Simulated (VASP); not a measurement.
CoSi2, 3 atoms in the cell. The structure is tetragonal, space group P4/mmm (No. 123). Conventional cell: a = 2.673 Å, b = 2.673 Å, c = 5.081 Å, α = 90.00°, β = 90.00°, γ = 90.00°. Co (site symmetry 4/mmm) has 8 Si at 2.34 Å and 4 Co at 2.67 Å within 3.1 Å. Within 3.1 Å of Si (site symmetry 4mm) lie 6 Si at 2.31 to 2.77 Å and 4 Co at 2.34 Å. 

* Program: VASP 6.6.1
* Task: relaxation of cell and atoms
* Functional: PBE
* Potentials or basis: VASP PAW PBE potentials, release 64 (Co, Si)
* Cutoff: 600 eV
* k mesh: 8 × 8 × 4
* Occupations: gaussian, width 0.1 eV
* Spin: collinear spin, ferromagnetic start
* Starting moments: [0.32, 0.0, 0.0] μB
* Dipole correction: no
* Further INCAR settings: ALGO = Normal; EDIFF = 1e-07; IBRION = 2; EDIFFG = -0.05; NSW = 80; ISIF = 3

Potentials or basis: VASP PAW PBE potentials, release 64 (Co, Si).

Run with:

```sh
$ cat potpaw_PBE.64/Co/POTCAR potpaw_PBE.64/Si/POTCAR > POTCAR
$ mpirun -np 1 vasp_std > vasp.out
```

Hardware: 1 thread of Oxide Virtual Turin-like Processor, on a shared host.

Problem. Estimate the wall time of this run.

Solution. It took 5.7 min on 1 thread of Oxide Virtual Turin-like Processor (shared host), peak memory 0.17 GiB. Counts: scf iterations 75, k points 45, ion steps 6.
